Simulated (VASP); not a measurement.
# GaAs in VASP: further runs

GaAs is run at these levels: r2SCAN; tasks: single point.

Everything below comes from runs of VASP 6.6.1. Logs are shortened: lines on timing, memory, paths and dates and some standing lists are left out, and cuts for length are marked.

## Step 1: The cell of the first run

It takes space group F-43m (No. 216, cubic). Conventional cell: a = 5.691 Å, b = 5.691 Å, c = 5.691 Å, α = 90.00°, β = 90.00°, γ = 90.00°. Ga (site symmetry -43m) has 4 As at 2.46 Å within 3.3 Å. As (site symmetry -43m) has 4 Ga at 2.46 Å within 3.3 Å.

## Step 2: Single point, r2SCAN, non-collinear spin, zero start, spin-orbit coupling

POSCAR

```
GaAs
1.0
    0.0000000000      2.8453433334      2.8453433334
    2.8453433334      0.0000000000      2.8453433334
    2.8453433334      2.8453433334      0.0000000000
Ga As
1 1
Direct
    0.0000000000      0.0000000000      0.0000000000
    0.2500000000      0.2500000000      0.2500000000
```

INCAR.step1

```
SYSTEM = GaAs
PREC = Accurate
ENCUT = 520
ISMEAR = 0
SIGMA = 0.01
LREAL = .False.
LASPH = .True.
NELM = 150
MAGMOM = 0 0 0 0 0 0
LSORBIT = .True.
GGA_COMPAT = .False.
NBANDS = 30
GGA = PE
ALGO = Normal
EDIFF = 1E-4
LWAVE = .True.
LCHARG = .False.
```

INCAR.step2

```
SYSTEM = GaAs
PREC = Accurate
ENCUT = 520
EDIFF = 1E-6
ISMEAR = 0
SIGMA = 0.01
LREAL = .False.
LASPH = .True.
NELM = 150
ALGO = Normal
ISIF = 2
LWAVE = .False.
LCHARG = .False.
MAGMOM = 0 0 0 0 0 0
LORBIT = 11
LSORBIT = .True.
GGA_COMPAT = .False.
LORBMOM = .True.
METAGGA = R2SCAN
LMIXTAU = .True.
NBANDS = 30
ISTART = 1
```

KPOINTS

```
regular mesh
0
Gamma
  8 8 8
  0 0 0
```

Potentials or basis: VASP PAW PBE potentials, release 64 (Ga_d, As).

Command:

```console
$ cat potpaw_PBE.64/Ga_d/POTCAR potpaw_PBE.64/As/POTCAR > POTCAR
$ cp INCAR.step1 INCAR
$ mpirun -np 1 vasp_ncl > vasp.out
$ cp INCAR.step2 INCAR
$ mpirun -np 1 vasp_ncl > vasp.out
```

OUTCAR:

```text
SYSTEM = GaAs
   PREC = Accurate
   ENCUT = 520
   EDIFF = 1E-6
   ISMEAR = 0
   LREAL = .False.
   LASPH = .True.
   NELM = 150
   ISIF = 2
   LORBIT = 11
   LSORBIT = .True.
   METAGGA = R2SCAN
   ISTART = 1

 ion  position               nearest neighbor table
   1  0.000  0.000  0.000-   2 2.46   2 2.46   2 2.46   2 2.46
   2  0.250  0.250  0.250-   1 2.46   1 2.46   1 2.46   1 2.46

  LATTYP: Found a face centered cubic cell.
 ALAT       =     5.6906866668

  Lattice vectors:

 A1 = (   0.0000000000,   2.8453433334,   2.8453433334)
 A2 = (   2.8453433334,   0.0000000000,   2.8453433334)
 A3 = (   2.8453433334,   2.8453433334,   0.0000000000)

Analysis of symmetry for initial positions (statically):
=====================================================================
 Subroutine PRICEL returns:
 Original cell was already a primitive cell.

 Routine SETGRP: Setting up the symmetry group for a
 face centered cubic supercell.

 Subroutine GETGRP returns: Found 24 space group operations
 (whereof 24 operations were pure point group operations)
 out of a pool of 48 trial point group operations.

The static configuration has the point symmetry T_d .

Analysis of symmetry for dynamics (positions and initial velocities):
=====================================================================
 Subroutine PRICEL returns:
 Original cell was already a primitive cell.

 Routine SETGRP: Setting up the symmetry group for a
 face centered cubic supercell.

 Subroutine GETGRP returns: Found 24 space group operations
 (whereof 24 operations were pure point group operations)
 out of a pool of 48 trial point group operations.

The dynamic configuration has the point symmetry T_d .

Analysis of structural, dynamic, and magnetic symmetry:
=====================================================================
 Subroutine PRICEL returns:
 Original cell was already a primitive cell.

 Routine SETGRP: Setting up the symmetry group for a
 face centered cubic supercell.

 Subroutine GETGRP returns: Found 24 space group operations
 (whereof 24 operations were pure point group operations)
 out of a pool of 48 trial point group operations.

The overall configuration has the point symmetry T_d .

 Subroutine INISYM returns: Found 24 space group operations
 (whereof 24 operations are pure point group operations),
 and found     1 'primitive' translations

----------------------------------------------------------------------------------------

                                     Primitive cell

  volume of cell :      46.0717

  direct lattice vectors                    reciprocal lattice vectors
     0.000000000  2.845343333  2.845343333    -0.175725718  0.175725718  0.175725718
     2.845343333  0.000000000  2.845343333     0.175725718 -0.175725718  0.175725718
     2.845343333  2.845343333  0.000000000     0.175725718  0.175725718 -0.175725718

  length of vectors
     4.023923132  4.023923132  4.023923132     0.304365872  0.304365872  0.304365872

  position of ions in fractional coordinates (direct lattice)
     0.000000000  0.000000000  0.000000000
     0.250000000  0.250000000  0.250000000

  ion indices of the primitive-cell ions
   primitive index   ion index
                 1           1
                 2           2

----------------------------------------------------------------------------------------

 KPOINTS: regular mesh

Automatic generation of k-mesh.
 Grid dimensions read from file:
 generate k-points for:    8    8    8

 Generating k-lattice:

  Cartesian coordinates                     Fractional coordinates (reciprocal lattice)
    -0.021965715  0.021965715  0.021965715     0.125000000  0.000000000  0.000000000
     0.021965715 -0.021965715  0.021965715     0.000000000  0.125000000  0.000000000
[... 93 lines left out ...]
 NGX is ok and might be reduce to    30
   NGX = 15   NGY = 15   NGZ = 15

 number of electron      17.9999985 magnetization      -0.0000000     -0.0000000     -0.0000000

 number of electron      17.9999985 magnetization       0.0000000      0.0000000      0.0000000

 number of electron      17.9999985 magnetization       0.0000000     -0.0000000      0.0000000

 number of electron      17.9999985 magnetization       0.0000000     -0.0000000     -0.0000000

 Free energy of the ion-electron system (eV)
  ---------------------------------------------------
  ext. energy  EPLUGINS =         0.00000000
  ---------------------------------------------------
  free energy    TOTEN  =       -27.06864242 eV

  energy without entropy =      -27.06864242  energy(sigma->0) =      -27.06864242

 E-fermi :   3.6663     XC(G=0): -10.1615

 val. band max:        3.6040255831   @ k =   0.0000   0.0000   0.0000
 cond. band min:       4.3365962236   @ k =   0.0000   0.0000   0.0000
 fundamental gap:      0.7325706405
 Fermi energy:         3.6662569311

 k-point     1 :       0.0000    0.0000    0.0000
  band No.  band energies     occupation
      1     -11.9520      1.00000
      2     -11.9520      1.00000
      3     -11.9520      1.00000
      4     -11.9520      1.00000
      5     -11.5249      1.00000
      6     -11.5249      1.00000
[... 781 lines left out ...]
     29      16.0896      0.00000
     30      16.0920      0.00000

 [... further k-points ...]
[... 5 lines left out ...]
  --------------------------------------------------------------------------------------
  -------------------------------------------------------------------------------------
  Total       -0.2354273     -0.2354273     -0.2354273      0.0000000     -0.0000000     -0.0000000
  in kB       -8.1871604     -8.1871604     -8.1871604      0.0000000     -0.0000000     -0.0000000
  external PRESSURE =      -8.1871604 kB  Pullay stress =       0.0000000 kB

 VOLUME and BASIS-vectors are now :
 -----------------------------------------------------------------------------
  energy-cutoff  :      520.00
  volume of cell :       46.07
      direct lattice vectors                 reciprocal lattice vectors
     0.000000000  2.845343333  2.845343333    -0.175725718  0.175725718  0.175725718
     2.845343333  0.000000000  2.845343333     0.175725718 -0.175725718  0.175725718
     2.845343333  2.845343333  0.000000000     0.175725718  0.175725718 -0.175725718

 POSITION                                       TOTAL-FORCE (eV/Angst)
 -----------------------------------------------------------------------------------
      0.00000      0.00000      0.00000        -0.000000     -0.000000     -0.000000
      1.42267      1.42267      1.42267         0.000000      0.000000      0.000000
 -----------------------------------------------------------------------------------
    total drift:                               -0.000002     -0.000002     -0.000002

  FREE ENERGIE OF THE ION-ELECTRON SYSTEM (eV)
  ---------------------------------------------------
  free  energy   TOTEN  =       -27.0686424231 eV

  energy  without entropy=      -27.0686424231  energy(sigma->0) =      -27.06864242

 orbital moment (x)

 # of ion     p       d       tot
 ----------------------------------------
  1         0.000  -0.000   0.000
  2         0.000  -0.000   0.000
 ----------------------------------------
            0.000  -0.000   0.000

 orbital moment (y)

 # of ion     p       d       tot
 ----------------------------------------
  1         0.000  -0.000   0.000
  2        -0.000   0.000   0.000
 ----------------------------------------
            0.000  -0.000   0.000

 orbital moment (z)

 # of ion     p       d       tot
 ----------------------------------------
  1         0.000   0.000   0.000
  2         0.000   0.000   0.000
 ----------------------------------------
            0.000   0.000   0.000

 Spin-Orbit-Coupling matrix elements

 Ion:    1  E_soc:     -0.0113160
 l=   1
     0.0000000    -0.0010819    -0.0010819
    -0.0010819     0.0000000    -0.0010819
    -0.0010819    -0.0010819     0.0000000
 l=   2
     0.0000000    -0.0001606     0.0000000    -0.0001606    -0.0006435
    -0.0001606     0.0000000    -0.0004826    -0.0001606    -0.0001609
     0.0000000    -0.0004826     0.0000000    -0.0004826     0.0000000
    -0.0001606    -0.0001606    -0.0004826     0.0000000    -0.0001609
    -0.0006435    -0.0001609     0.0000000    -0.0001609     0.0000000
 l=   3
     0.0000000     0.0000000     0.0000000     0.0000000     0.0000000     0.0000000     0.0000000
     0.0000000     0.0000000     0.0000000     0.0000000     0.0000000     0.0000000     0.0000000
     0.0000000     0.0000000     0.0000000     0.0000000     0.0000000     0.0000000     0.0000000
     0.0000000     0.0000000     0.0000000     0.0000000     0.0000000     0.0000000     0.0000000
     0.0000000     0.0000000     0.0000000     0.0000000     0.0000000     0.0000000     0.0000000
     0.0000000     0.0000000     0.0000000     0.0000000     0.0000000     0.0000000     0.0000000
     0.0000000     0.0000000     0.0000000     0.0000000     0.0000000     0.0000000     0.0000000

 Ion:    2  E_soc:     -0.0228436
 l=   1
     0.0000000    -0.0037999    -0.0037999
    -0.0037999     0.0000000    -0.0037999
    -0.0037999    -0.0037999     0.0000000
 l=   2
     0.0000000    -0.0000038     0.0000000    -0.0000038    -0.0000036
    -0.0000038     0.0000000    -0.0000027    -0.0000038    -0.0000009
     0.0000000    -0.0000027     0.0000000    -0.0000027     0.0000000
    -0.0000038    -0.0000038    -0.0000027     0.0000000    -0.0000009
    -0.0000036    -0.0000009     0.0000000    -0.0000009     0.0000000
 l=   3
     0.0000000     0.0000000     0.0000000     0.0000000     0.0000000     0.0000000     0.0000000
     0.0000000     0.0000000     0.0000000     0.0000000     0.0000000     0.0000000     0.0000000
     0.0000000     0.0000000     0.0000000     0.0000000     0.0000000     0.0000000     0.0000000
     0.0000000     0.0000000     0.0000000     0.0000000     0.0000000     0.0000000     0.0000000
     0.0000000     0.0000000     0.0000000     0.0000000     0.0000000     0.0000000     0.0000000
     0.0000000     0.0000000     0.0000000     0.0000000     0.0000000     0.0000000     0.0000000
     0.0000000     0.0000000     0.0000000     0.0000000     0.0000000     0.0000000     0.0000000

 total charge

# of ion       s       p       d       tot
------------------------------------------
    1        0.847   0.777   9.995  11.619
    2        1.204   1.626   0.031   2.861
--------------------------------------------------
tot          2.051   2.402  10.026  14.480

 magnetization (x)

# of ion       s       p       d       tot
------------------------------------------
    1        0.000   0.000   0.000   0.000
    2        0.000  -0.000   0.000  -0.000
--------------------------------------------------
tot          0.000  -0.000   0.000  -0.000

 magnetization (y)

# of ion       s       p       d       tot
------------------------------------------
    1        0.000   0.000   0.000   0.000
    2        0.000   0.000   0.000   0.000
--------------------------------------------------
tot          0.000   0.000   0.000   0.000

 magnetization (z)

# of ion       s       p       d       tot
------------------------------------------
    1        0.000   0.000   0.000   0.000
    2        0.000  -0.000   0.000  -0.000
--------------------------------------------------
tot          0.000  -0.000   0.000  -0.000
```

Run time: 13 min. Hardware: 1 thread of Intel Xeon Platinum 8259CL at 2.50GHz (Skylake/Cascade Lake), shared host; peak memory 0.37 GiB.

What came out:

```
Free energy                                           : -27.0686 eV
Pressure                                              : -0.8 GPa
Net moment                                            : 0.00 μB per cell
Valence electrons inside the program's atomic spheres : Ga 11.62; As 2.86
```

Moments on the atoms (μB; x, y, z):
```
Ga  0.00 0.00 0.00
As  0.00 0.00 0.00
```

Caveat: the PAW data sets were made with another functional, which shifts forces and pressure a little.

## Step 3: Single point, r2SCAN, non-collinear spin, zero start, spin-orbit coupling

This run uses another cell than the first one, of 23.50 Å³/atom.

POSCAR

```
GaAs
1.0
    0.0251244442      2.8767488887      2.8767488887
    2.8767488887      0.0251244442      2.8767488887
    2.8767488887      2.8767488887      0.0251244442
Ga As
1 1
Direct
    0.0004881298      0.0004881298      0.0004881298
    0.2495118702      0.2495118702      0.2495118702
```

INCAR.step1

```
  PREC = Accurate
  ENCUT = 520
  ISMEAR = 0
  SIGMA = 0.01
  LREAL = False
  LASPH = True
  NELM = 150
  LNONCOLLINEAR = True
  MAGMOM = 0 0 0 0 0 0
  LSORBIT = True
  GGA_COMPAT = False
  NBANDS = 30
  GGA = PE
  ALGO = Normal
  EDIFF = 1E-4
  LWAVE = True
  LCHARG = False
```

INCAR.step2

```
  PREC = Accurate
  ENCUT = 520
  EDIFF = 1E-6
  ISMEAR = 0
  SIGMA = 0.01
  LREAL = False
  LASPH = True
  NELM = 150
  ALGO = Normal
  ISIF = 2
  LWAVE = False
  LCHARG = False
  LNONCOLLINEAR = True
  MAGMOM = 0 0 0 0 0 0
  LORBIT = 11
  LSORBIT = True
  GGA_COMPAT = False
  LORBMOM = True
  METAGGA = R2SCAN
  LMIXTAU = True
  NBANDS = 30
  ISTART = 1
```

KPOINTS

```
Automatic mesh
0
Gamma
  8 8 8
```

Potentials or basis: VASP PAW PBE potentials, release 64 (Ga_d, As).

Command:

```console
$ cat potpaw_PBE.64/Ga_d/POTCAR potpaw_PBE.64/As/POTCAR > POTCAR
$ cp INCAR.step1 INCAR
$ mpirun -np 1 vasp_ncl > vasp.out
$ cp INCAR.step2 INCAR
$ mpirun -np 1 vasp_ncl > vasp.out
```

Wall time 35 min (1 thread of Intel Xeon Platinum 8259CL at 2.50GHz (Skylake/Cascade Lake), shared host); peak memory 0.48 GiB.

It converged, with:

```yaml
Free_energy: -27.0582 eV
Pressure: -2.1 GPa
Net_moment: 0.00 μB per cell
Valence_electrons_inside_the_program's_atomic_spheres: Ga 11.60; As 2.85
```

Stress tensor (GPa, compression positive):
```
-2.11 -0.51 -0.51
-0.51 -2.11 -0.51
-0.51 -0.51 -2.11
```

Moments on the atoms (μB; x, y, z):
```
Ga  0.00 0.00 0.00
As  0.00 0.00 0.00
```

Caveat: the PAW data sets were made with another functional, which shifts forces and pressure a little.
